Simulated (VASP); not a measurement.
## F: electric field gradients with PBE

Crystal: F.

```xyz
2
Lattice="0.0000 2.4532 2.4532 2.4532 0.0000 2.4532 2.4532 2.4532 0.0000" Properties=species:S:1:pos:R:3 pbc="T T T"
F     0.0000    0.0000    0.0000
F     1.2266    1.2266    1.2266
```

This cell differs from its parent crystal: volume scaled by 1.02.

```
Program                : VASP 6.6.1
Task                   : electric field gradients
Functional             : PBE
Potentials or basis    : VASP PAW PBE potentials, release 64 (F)
Cutoff                 : 520 eV
k mesh                 : 16 × 16 × 16
Occupations            : fermi-dirac, width 0.05 eV
Spin                   : no spin polarisation
Dipole correction      : no
Further INCAR settings : ALGO = Normal; EDIFF = 1e-08; NBANDS = 14
```

* Pressure: -1.3 GPa
* Band gap on the k mesh: zero (band 7 reaches -4.85 eV, above the bottom of band 8 at -5.77 eV)

Levels at points of the mesh, in eV from the Fermi level:
| k point | band 4 | band 5 | band 6 | band 7 | band 8 | band 9 | band 10 | band 11 |
| --- | --- | --- | --- | --- | --- | --- | --- | --- |
| (0.00, 0.00, 0.00) | -2.40 | -2.40 | -0.68 | -0.68 | -0.68 | 9.97 | 24.10 | 24.10 |
| (0.50, 0.00, 0.00) | -2.84 | -2.84 | -0.26 | -0.23 | -0.23 | 13.78 | 15.73 | 21.20 |
| (0.50, 0.50, 0.00) | -3.35 | -1.75 | -1.75 | 0.25 | 0.25 | 14.74 | 14.74 | 21.96 |

Wall time 64 s on 1 thread of AMD EPYC 7R43 64-Core Processor (Zen 3) (shared host), peak memory 0.13 GiB.

Caveat: without QUAD_EFG the Cq values of the log hold for a quadrupole moment of 1 mb, not for the nuclei.
